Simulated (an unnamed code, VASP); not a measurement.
# One calculation of Be3Bi, two programs

```
Be Bi
1.0
     5.44983    0.00000    0.00000
    -2.72491    4.71969    0.00000
     0.00000    0.00000    5.05071
Be Bi
6 2
Direct
  0.50000 0.00000 0.29847
  0.00000 0.50000 0.29847
  0.50000 0.50000 0.29847
  0.50000 0.00000 0.70153
  0.00000 0.50000 0.70153
  0.50000 0.50000 0.70153
  0.66667 0.33333 0.50000
  0.33333 0.66667 0.50000
```

Alike in both runs: task relaxation of cell and atoms; functional PBE; k mesh 6 × 6 × 4; occupations gaussian, width 0.1 eV; no spin polarisation.

```csv
,VASP,unnamed code
version,VASP 6.6.1,unnamed code
potentials or method,"VASP PAW PBE potentials, release 64 (Be, Bi_d)","scalar-relativistic, plane waves, PAW"
plane-wave cutoff (eV),600,420
valence electrons in the cell,42,42
```

```tsv
	VASP	unnamed code	unnamed code less VASP
gap on the k mesh at the Fermi level, each at its own relaxed structure (eV)	none	none	-
relaxed volume (Å³/atom)	27.59	28.04	+0.451
relaxed length of the cell vector where the two differ most in proportion (Å)	7.037	7.126	+0.0892
```

A gap of «none» marks a metal or a gap that the smearing closes.

Neither program's run includes spin-orbit coupling. Noted on VASP's run: the volume moved by over 15 %.

How long it took:

|  | VASP | unnamed code |
| --- | --- | --- |
| wall time | not given | 118 s |
| run on | 1 core | 1 thread |
| processor | Intel Xeon 6975P-C (Granite Rapids) | Intel Xeon Platinum 8259CL (Skylake/Cascade Lake) |
| launch command | `mpirun -np 1 vasp_std > vasp.out` | `dft run input.yaml --threads 1 --pin off --max-ram 2560MiB --backend cpu --events-out ev --progress --plain --runs-dir out` |

Each run was timed once on a host shared with other jobs, which can slow it. The unnamed code's time covers its whole relaxation, of 12 steps. The unnamed code was a development build. These times show the scale of the cost.
